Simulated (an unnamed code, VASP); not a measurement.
**AlCu19: VASP beside the unnamed code**

```xyz
20
Lattice="5.1321 0.0000 0.0000 -2.5660 4.4445 0.0000 0.0000 0.0000 20.3807" Properties=species:S:1:pos:R:3 pbc="T T T"
Cu    0.0000    0.0000    5.9934
Cu    3.8498    2.2227    5.9945
Cu    0.0000    4.4437    5.9945
Cu    1.2823    2.2227    5.9945
Cu    1.2825    0.7405    8.0870
Cu    0.0000    2.9630    8.0858
Cu    3.8496    0.7405    8.0870
Cu    2.5660    2.9636    8.0870
Cu    1.2830    3.7038   10.1903
Cu    0.0000    1.4815   10.1903
Cu   -1.2830    3.7038   10.1903
Cu    3.8496    2.2225   12.2937
Cu    2.5660    4.4445   12.2948
Cu    1.2825    2.2225   12.2937
Cu    0.0000    4.4439   12.2937
Cu    0.0000    2.9630   14.3873
Cu    1.2823    0.7403   14.3862
Cu    2.5660    2.9639   14.3862
Cu    3.8498    0.7403   14.3862
Al    2.5660    1.4815   10.1903
```

Alike in both runs: functional PBE; k mesh 6 × 6 × 1; occupations methfessel-paxton of order 1, width 0.1 eV; no spin polarisation.

The unnamed code relaxed the structure, and its values are those at the end. VASP's run is a single point on that final structure, the one shown.

```csv
,VASP,unnamed code
version,VASP 6.6.1,unnamed code
potentials or method,"VASP PAW PBE potentials, release 64 (Cu, Al)","scalar-relativistic, plane waves, PAW"
plane-wave cutoff (eV),520,420
valence electrons in the cell,212,364
```

|  | VASP | unnamed code | unnamed code less VASP |
| --- | --- | --- | --- |
| gap on the k mesh at the Fermi level (eV) | none | none | - |
| rms of the force components (eV/Å) | 0.024 | 0.024 | -0.0007 |

A gap of «none» marks a metal or a gap that the smearing closes. VASP's potentials hold 212 valence electrons a cell and the unnamed code's 364, so a difference there can come from the potentials and not from the codes. The unnamed code's warnings: structure snapped to symmetry, vacuum density over bound.

Time and hardware:

- unnamed code: 32 s of wall time on 4 threads of an Intel Xeon 6975P-C (Granite Rapids), started by `dft run input.yaml --threads 4 --pin off --max-ram 10240MiB --backend cpu --events-out ev --progress --plain --runs-dir out`.

Each run was timed once on a host shared with other jobs, which can slow it. The unnamed code's time covers its whole relaxation, of 2 steps. The unnamed code was a development build.
